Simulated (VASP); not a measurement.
# H4C2O in VASP: relaxation of the atoms with PBE+D3(BJ)

Aim: the relaxation of the atoms of H4C2O with PBE+D3(BJ).

Everything below comes from runs of VASP 6.6.1. Logs are shortened: lines on timing, memory, paths and dates and some standing lists are left out, and cuts for length are marked.

## (1) The cell of the first run

The cell holds a disordered packing, 28 atoms: a = 8.569 Å, b = 8.569 Å, c = 8.569 Å, α = 90.00°, β = 90.00°, γ = 90.00°.

## (2) Relaxation of the atoms, PBE+D3(BJ)

Contents of INCAR:

```
SYSTEM = H4C2O
ALGO     = Normal         ! electronic algorithm
EDIFF    = 1E-7           ! SCF threshold, eV
EDIFFG   = -0.3           ! ionic threshold
ENCUT    = 520            ! plane-wave cutoff, eV
GGA      = PE             ! functional
IBRION   = 2              ! ionic algorithm
ISIF     = 2              ! what is computed and relaxed
ISMEAR   = -1             ! smearing method
IVDW     = 12             ! dispersion correction
LASPH    = .True.         ! aspherical terms in the spheres
LCHARG   = .False.        ! write CHGCAR
LREAL    = Auto         
LWAVE    = .False.        ! write WAVECAR
NELM     = 80             ! most SCF steps
NSW      = 35             ! ionic steps
PREC     = Accurate       ! precision mode
SIGMA    = 0.02           ! smearing width, eV
```

Contents of KPOINTS:

```
k-points
0
Gamma
  1 1 1
  0 0 0
```

Contents of POSCAR:

```
H4C2O
1.0
    8.5689890000      0.0000000000      0.0000000000
    0.0000000000      8.5689890000      0.0000000000
    0.0000000000      0.0000000000      8.5689890000
O C H
4 8 16
Direct
    0.5828467000      0.0371982000      0.0163820000
    0.5742552000      0.8653375000      0.2813362000
    0.1892166000      0.8872072000      0.5145767000
    0.0248762000      0.5086879000      0.7124698000
    0.7067122000      0.0864632000      0.0005109000
    0.5411674000      0.9609854000      0.3695307000
    0.1641532000      0.8010889000      0.4146915000
    0.0227142000      0.6073907000      0.6215044000
    0.3946273000      0.4745534000      0.5589857000
    0.0480622000      0.5381457000      0.1101898000
    0.5913634000      0.4043202000      0.1941814000
    0.1079520000      0.1247388000      0.3183721000
    0.3529672000      0.4945771000      0.6774513000
    0.5164118000      0.5101032000      0.5503040000
    0.3247001000      0.5425577000      0.4774002000
    0.3844303000      0.3509755000      0.5307875000
    0.1477788000      0.5296955000      0.1886486000
   -0.0437210000      0.6065989000      0.1655125000
    0.0043351000      0.4215319000      0.0845038000
    0.0838558000      0.5947564000      0.0020943000
    0.4830087000      0.3822405000      0.2569696000
    0.6752231000      0.4592964000      0.2723847000
    0.5683431000      0.4814397000      0.0957270000
    0.6388785000      0.2943043000      0.1516441000
    0.2133581000      0.1348481000      0.3887848000
    0.0533932000      0.0118710000      0.3396985000
    0.1381204000      0.1346461000      0.1952367000
    0.0269362000      0.2175898000      0.3497683000
```

Potentials or basis: VASP PAW PBE potentials, release 64 (O, C, H).

Started as:

```
> cat potpaw_PBE.64/O/POTCAR potpaw_PBE.64/C/POTCAR potpaw_PBE.64/H/POTCAR > POTCAR
> mpirun -np 1 vasp_gam > vasp.out
```

OUTCAR:

```text
SYSTEM = H4C2O
   EDIFF = 1E-7
   EDIFFG = -0.3
   ENCUT = 520
   GGA = PE
   IBRION = 2
   ISIF = 2
   ISMEAR = -1
   IVDW = 12
   LASPH = .True.
   LREAL = Auto
   NELM = 80
   NSW = 35
   PREC = Accurate
 IVDW          = 12

 ion  position               nearest neighbor table
   1  0.583  0.037  0.016-   5 1.15
   2  0.574  0.865  0.281-   6 1.15
   3  0.189  0.887  0.515-   7 1.15
   4  0.025  0.509  0.712-   8 1.15
   5  0.707  0.086  0.001-   1 1.15
   6  0.541  0.961  0.370-   2 1.15
   7  0.164  0.801  0.415-   3 1.15
   8  0.023  0.607  0.622-   4 1.15
   9  0.395  0.475  0.559-  15 1.09  13 1.09  16 1.09  14 1.09
  10  0.048  0.538  0.110-  17 1.09  20 1.09  18 1.09  19 1.09
  11  0.591  0.404  0.194-  22 1.09  24 1.09  21 1.09  23 1.09
  12  0.108  0.125  0.318-  28 1.09  25 1.09  27 1.09  26 1.09
  13  0.353  0.495  0.677-   9 1.09
  14  0.516  0.510  0.550-   9 1.09
  15  0.325  0.543  0.477-   9 1.09
  16  0.384  0.351  0.531-   9 1.09
  17  0.148  0.530  0.189-  10 1.09
  18  0.956  0.607  0.166-  10 1.09
[... 8 lines left out ...]
  27  0.138  0.135  0.195-  12 1.09
  28  0.027  0.218  0.350-  12 1.09

  LATTYP: Found a simple cubic cell.
 ALAT       =     8.5689890000

  Lattice vectors:

 A1 = (   8.5689890000,   0.0000000000,   0.0000000000)
 A2 = (   0.0000000000,   8.5689890000,   0.0000000000)
 A3 = (   0.0000000000,   0.0000000000,   8.5689890000)

Analysis of symmetry for initial positions (statically):
=====================================================================
 Subroutine PRICEL returns:
 Original cell was already a primitive cell.

 Routine SETGRP: Setting up the symmetry group for a
 simple cubic supercell.

 Subroutine GETGRP returns: Found  1 space group operations
 (whereof  1 operations were pure point group operations)
 out of a pool of 48 trial point group operations.

The static configuration has the point symmetry C_1 .

Analysis of symmetry for dynamics (positions and initial velocities):
=====================================================================
 Subroutine PRICEL returns:
 Original cell was already a primitive cell.

 Routine SETGRP: Setting up the symmetry group for a
 simple cubic supercell.

 Subroutine GETGRP returns: Found  1 space group operations
 (whereof  1 operations were pure point group operations)
 out of a pool of 48 trial point group operations.

The dynamic configuration has the point symmetry C_1 .

 Subroutine INISYM returns: Found  1 space group operations
 (whereof  1 operations are pure point group operations),
 and found     1 'primitive' translations

----------------------------------------------------------------------------------------

                                     Primitive cell

  volume of cell :     629.2001

  direct lattice vectors                    reciprocal lattice vectors
     8.568989000  0.000000000  0.000000000     0.116699881  0.000000000  0.000000000
     0.000000000  8.568989000  0.000000000     0.000000000  0.116699881  0.000000000
     0.000000000  0.000000000  8.568989000     0.000000000  0.000000000  0.116699881

  length of vectors
     8.568989000  8.568989000  8.568989000     0.116699881  0.116699881  0.116699881

  position of ions in fractional coordinates (direct lattice)
     0.582846700  0.037198200  0.016382000
     0.574255200  0.865337500  0.281336200
     0.189216600  0.887207200  0.514576700
     0.024876200  0.508687900  0.712469800
     0.706712200  0.086463200  0.000510900
     0.541167400  0.960985400  0.369530700
[... 20 lines left out ...]
     0.138120400  0.134646100  0.195236700
     0.026936200  0.217589800  0.349768300

  ion indices of the primitive-cell ions
   primitive index   ion index
                 1           1
                 2           2
                 3           3
                 4           4
                 5           5
                 6           6
[... 20 lines left out ...]
                27          27
                28          28

----------------------------------------------------------------------------------------

 KPOINTS: k-points

Automatic generation of k-mesh.
 Grid dimensions read from file:
 generate k-points for:    1    1    1

 Generating k-lattice:

  Cartesian coordinates                     Fractional coordinates (reciprocal lattice)
     0.116699881  0.000000000  0.000000000     1.000000000  0.000000000  0.000000000
     0.000000000  0.116699881  0.000000000     0.000000000  1.000000000  0.000000000
     0.000000000  0.000000000  0.116699881     0.000000000  0.000000000  1.000000000

  Length of vectors
     0.116699881  0.116699881  0.116699881

  Shift w.r.t. Gamma in fractional coordinates (k-lattice)
     0.000000000  0.000000000  0.000000000

 Subroutine IBZKPT returns following result:
 ===========================================

 Found      1 irreducible k-points:

 Following reciprocal coordinates:
            Coordinates               Weight
  0.000000  0.000000  0.000000      1.000000
   k-points           NKPTS =      1   k-points in BZ     NKDIM =      1   number of bands    NBANDS=     51
   number of dos      NEDOS =    301   number of ions     NIONS =     28
   total plane-waves  NPLWV = 262144
   dimension x,y,z NGX =    64 NGY =   64 NGZ =   64
   dimension x,y,z NGXF=   128 NGYF=  128 NGZF=  128
   ions per type =               4   8  16
   NGX,Y,Z   is equivalent  to a cutoff of  12.42, 12.42, 12.42 a.u.
   NGXF,Y,Z  is equivalent  to a cutoff of  24.83, 24.83, 24.83 a.u.
 SYSTEM =  H4C2O
   PREC   = accura    normal or accurate (medium, high low for compatibility)
   ISTART =      0    job   : 0-new  1-cont  2-samecut
   ICHARG =      2    charge: 1-file 2-atom 10-const
   ISPIN  =      1    spin polarized calculation?
   LNONCOLLINEAR =      F non collinear calculations
   LSORBIT =      F    spin-orbit coupling
   LASPH  =      T    aspherical Exc in radial PAW
   ENCUT  =  520.0 eV  38.22 Ry    6.18 a.u.  15.93 15.93 15.93*2*pi/ulx,y,z
   NELM   =     80;   NELMIN=  2; NELMDL= -5     # of ELM steps
   EDIFF  = 0.1E-06   stopping-criterion for ELM
   LREAL  =      T    real-space projection
   EDIFFG = -.3E+00   stopping-criterion for IOM
   NSW    =     35    number of steps for IOM
   IBRION =      2    ionic relax: 0-MD 1-quasi-New 2-CG
   NFREE  =      1    steps in history (QN), initial steepest desc. (CG)
   ISIF   =      2    stress and relaxation
   ISYM   =      2    0-nonsym 1-usesym 2-fastsym
   POTIM  = 0.5000    time-step for ionic-motion
   TEBEG  =    0.0;   TEEND  =   0.0 temperature during run
   PSTRESS=    0.0 pullay stress
   NELECT =      72.0000    total number of electrons
   NUPDOWN=      -1.0000    fix difference up-down
   EMIN   =  10.00;   EMAX   =-10.00  energy-range for DOS
   EFERMI =   0.00;   METHOD = LEGACY
   ISMEAR =    -1;   SIGMA  =   0.02  broadening in eV -4-tet -1-fermi 0-gaus
   EFERMI_NEDOS =   21; number of points for ismear=-14 and -15
   IALGO  =     38    algorithm
   IMIX   =      4    mixing-type and parameters
     AMIX     =   0.40;   BMIX     =  1.00
     AMIX_MAG =   1.60;   BMIX_MAG =  1.00
  volume/ion in A,a.u.               =      22.47       151.64
  Fermi-wavevector in a.u.,A,eV,Ry     =   0.794797  1.501948  8.594826  0.631702
  Thomas-Fermi vector in A             =   1.900999
   LORBIT       =      0    0 simple, 1 ext, 2 COOP (PROOUT), +10 PAW based schemes
   GGA     = PE    functional components
   LHFCALC =     F    Hartree Fock is set to
   AEXX    =    0.0000 exact exchange contribution
   IVDW    =    12    specifies the selected vdW correction
   LEPSILON=     F    determine dielectric tensor
   LRPA    =     F    only Hartree local field effects (RPA)
 conjugate gradient relaxation of ions
 non-spin polarized calculation
  energy-cutoff  :      520.00
  volume of cell :      629.20
 maximum number of plane-waves:      8440
 NGX is ok and might be reduce to    64

--------------------------------------- Ionic step        1  -------------------------------------------

 number of electron      71.9999993 magnetization

 Free energy of the ion-electron system (eV)
  ---------------------------------------------------
  ext. energy  EPLUGINS =         0.00000000
  ---------------------------------------------------
  free energy    TOTEN  =      -154.62309069 eV

  energy without entropy =     -154.62309069  energy(sigma->0) =     -154.62309069

------------------------ aborting loop because EDIFF is reached ----------------------------------------

 Edisp (eV)   -0.72826

 E8    (eV) :    -0.1702

  FORCE on cell =-STRESS in cart. coord.  units (eV):
  Direction    XX          YY          ZZ          XY          YZ          ZX
  --------------------------------------------------------------------------------------
  -------------------------------------------------------------------------------------
  Total       0.38769     2.28933     1.86180    -0.63321    -2.03258     0.12141
  in kB       0.98721     5.82950     4.74083    -1.61239    -5.17570     0.30916
  external pressure =        3.85 kB  Pullay stress =        0.00 kB
[... 175 lines left out ...]
  FREE ENERGIE OF THE ION-ELECTRON SYSTEM (eV)
  ---------------------------------------------------
  free  energy   TOTEN  =      -155.3749154796 eV

  energy  without entropy=     -155.3749154796  energy(sigma->0) =     -155.37491548

[... ionic steps 4 to 20 ...]

--------------------------------------- Ionic step       21  -------------------------------------------

 number of electron      71.9999998 magnetization

------------------------ aborting loop because EDIFF is reached ----------------------------------------

 Edisp (eV)   -0.71585

 E8    (eV) :    -0.1657
[... 121 lines left out ...]
  energy  without entropy=     -155.8870753765  energy(sigma->0) =     -155.88707538

--------------------------------------- Ionic step       23  -------------------------------------------

 number of electron      71.9999994 magnetization

 Free energy of the ion-electron system (eV)
  ---------------------------------------------------
  ext. energy  EPLUGINS =         0.00000000
  ---------------------------------------------------
  free energy    TOTEN  =      -155.18541864 eV

  energy without entropy =     -155.18541864  energy(sigma->0) =     -155.18541864

 E-fermi :  -6.2186     XC(G=0):  -4.6806

 val. band max:       -6.7883732167   @ k =   0.0000   0.0000   0.0000
 cond. band min:      -0.6752187910   @ k =   0.0000   0.0000   0.0000
 fundamental gap:      6.1131544257
 Fermi energy:        -6.2186446759

 k-point     1 :       0.0000    0.0000    0.0000
  band No.  band energies     occupation
      1     -27.5108      2.00000
      2     -27.5068      2.00000
      3     -27.4450      2.00000
      4     -27.3845      2.00000
      5     -15.3497      2.00000
      6     -15.2625      2.00000
[... 40 lines left out ...]
     47       2.3842      0.00000
     48       2.4225      0.00000
 [bands above 48 left out]

------------------------ aborting loop because EDIFF is reached ----------------------------------------

 Edisp (eV)   -0.71560

 E8    (eV) :    -0.1656

  FORCE on cell =-STRESS in cart. coord.  units (eV):
  Direction    XX          YY          ZZ          XY          YZ          ZX
  --------------------------------------------------------------------------------------
  -------------------------------------------------------------------------------------
  Total      -0.58458     0.42922     0.21578    -0.23397    -0.30364    -0.19019
  in kB      -1.48856     1.09296     0.54947    -0.59578    -0.77318    -0.48429
  external pressure =        0.05 kB  Pullay stress =        0.00 kB
[... 43 lines left out ...]
  FREE ENERGIE OF THE ION-ELECTRON SYSTEM (eV)
  ---------------------------------------------------
  free  energy   TOTEN  =      -155.9010191361 eV

  energy  without entropy=     -155.9010191361  energy(sigma->0) =     -155.90101914

 reached required accuracy - stopping structural energy minimisation
```

Wall time 12 min (1 thread of AMD EPYC 7R13 (Zen 3), shared host); peak memory 0.59 GiB.

What came out:

| Item | Value |
| --- | --- |
| Free energy | -155.9010 eV |
| Energy gained by relaxing | 19.6 meV/atom |
| Ionic steps | 23 |
| Pressure after relaxing | 0.0 GPa |
| Largest force after relaxing | 0.297 eV/Å |
| Dispersion energy per atom | -0.026 eV |

Forces on the atoms (eV/Å):
```
O    0.040 -0.026 -0.076
O    0.007  0.006  0.062
O    0.017  0.075  0.073
O    0.075 -0.203  0.143
C   -0.018 -0.057 -0.047
C    0.049 -0.008 -0.030
C   -0.002  0.002 -0.007
C   -0.227  0.093 -0.167
C    0.024 -0.022  0.033
C    0.002 -0.009  0.004
C    0.002  0.021 -0.004
C    0.096  0.065  0.043
H    0.028 -0.001 -0.082
H   -0.054 -0.041  0.021
H    0.027 -0.068  0.032
H    0.044  0.023  0.045
H   -0.057 -0.011 -0.043
H    0.039 -0.037 -0.029
H    0.022  0.091  0.020
H   -0.012 -0.003  0.083
H    0.075  0.012 -0.036
H   -0.069  0.017 -0.018
H    0.030 -0.028  0.044
H   -0.004  0.075  0.023
H   -0.039 -0.032  0.012
H   -0.016 -0.015  0.000
H   -0.015  0.010 -0.092
H   -0.063  0.069 -0.004
```

Stress tensor (GPa, compression positive):
```
-0.15 -0.06 -0.05
-0.06  0.11 -0.08
-0.05 -0.08  0.05
```

Step by step:
```csv
step,energy change (eV),largest force (eV/Å),pressure (GPa)
1,0.0000,1.2941,0.39
2,1.3866,14.7953,4.19
3,-0.0236,0.7700,0.77
4,-0.0994,0.6515,0.34
5,-0.1249,0.9153,-0.11
6,-0.1670,0.6467,-0.19
7,-0.2132,1.6066,-0.39
8,-0.2359,1.2461,-0.34
9,-0.2763,1.5287,-0.17
10,-0.2810,1.7666,-0.08
11,-0.3120,1.4694,0.00
12,-0.3772,0.7820,0.22
13,-0.3928,1.0134,0.65
14,-0.4041,0.7939,0.49
15,-0.4216,0.7892,0.30
16,-0.4220,1.0275,0.27
17,-0.4456,0.9366,0.23
18,-0.4953,0.7717,0.11
19,-0.4949,1.9793,-0.22
20,-0.5125,1.1627,-0.03
21,-0.5315,1.3485,0.14
22,-0.5357,0.7447,0.09
23,-0.5497,0.2972,0.01
```

Final structure:
```
O C H
1.0
     8.56899    0.00000    0.00000
     0.00000    8.56899    0.00000
     0.00000    0.00000    8.56899
O C H
4 8 16
Direct
  0.58433 0.03602 0.98609
  0.57288 0.85245 0.30292
  0.22497 0.84368 0.54708
  0.02602 0.49340 0.71989
  0.71165 0.07605 0.98703
  0.54493 0.96111 0.37517
  0.19353 0.79520 0.42681
  0.97986 0.58158 0.63157
  0.39653 0.47367 0.56050
  0.04779 0.53777 0.11107
  0.59153 0.40952 0.19602
  0.09911 0.14352 0.30562
  0.35443 0.49529 0.67956
  0.51896 0.50986 0.55008
  0.32641 0.54057 0.47693
  0.38586 0.34908 0.53303
  0.14765 0.52824 0.19065
  0.95562 0.60656 0.16752
  0.00350 0.42091 0.08258
  0.08502 0.59626 0.00346
  0.48175 0.38376 0.25655
  0.67307 0.46728 0.27605
  0.56840 0.48569 0.09563
  0.64433 0.30037 0.15549
  0.20259 0.14146 0.38093
  0.03274 0.03528 0.31927
  0.13649 0.15559 0.18424
  0.02603 0.24298 0.33792
```

Levels at points of the mesh, in eV from the Fermi level:
```csv
k point,band 33,band 34,band 35,band 36,band 37,band 38,band 39,band 40
"(0.00, 0.00, 0.00)",-1.05,-1.01,-0.83,-0.57,5.54,5.71,5.78,5.83
```

Caveat: the k points lie up to 0.73 Å⁻¹ apart; the relaxation stopped at a loose force limit of 0.3 eV/Å, so its end isn't a converged minimum.
